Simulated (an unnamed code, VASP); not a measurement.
**Cd2Ru in VASP and in the unnamed code**

```
Cd Ru
1.0
     4.64946    0.00000    0.00000
    -2.32473    4.02655    0.00000
     0.00000    0.00000    2.79773
Cd Ru
2 1
Direct
  0.33333 0.66667 0.50000
  0.66667 0.33333 0.50000
  0.00000 0.00000 0.00000
```

Alike in both runs: functional r2SCAN; k mesh 6 × 6 × 6; occupations gaussian, width 0.1 eV; no spin polarisation.

The unnamed code relaxed the structure, and its values are those at the end. VASP's run is a single point on that final structure, the one shown.

|  | VASP | unnamed code |
| --- | --- | --- |
| version | VASP 6.6.1 | unnamed code |
| potentials or method | VASP PAW PBE potentials, release 64 (Cd_sv_GW, Ru_sv) | scalar-relativistic, plane waves, PAW |
| plane-wave cutoff (eV) | 700 | 500 |
| valence electrons in the cell | 56 | 56 |

VASP gave:

| Property | Result |
| --- | --- |
| gap on the k mesh at the Fermi level (eV) | none |
| pressure (GPa) | 0.1 |

Problem. What did the unnamed code give for the same quantities?

Solution. gap on the k mesh at the Fermi level (eV): none; pressure (GPa): 0.0.

VASP's potentials were made for PBE, not for r2SCAN. A gap of «none» marks a metal or a gap that the smearing closes.

The k mesh is coarse, so the values compare programs but aren't converged.

Time and hardware:

|  | VASP | unnamed code |
| --- | --- | --- |
| wall time | not given | 21 s |
| run on | 1 core | 1 thread |
| processor | Intel Xeon Platinum 8488C (Sapphire Rapids) | Intel Xeon Platinum 8488C (Sapphire Rapids) |
| launch command | `mpirun -np 1 vasp_std > vasp.out` | `dft run input.yaml --threads 1 --pin off --max-ram 2560MiB --backend cpu --events-out ev --progress --plain --runs-dir out` |

Each time is that of a single run on a shared host, so it is rough. The unnamed code's time covers its whole relaxation, of 4 steps. The unnamed code was a development build. These times show the scale of the cost.
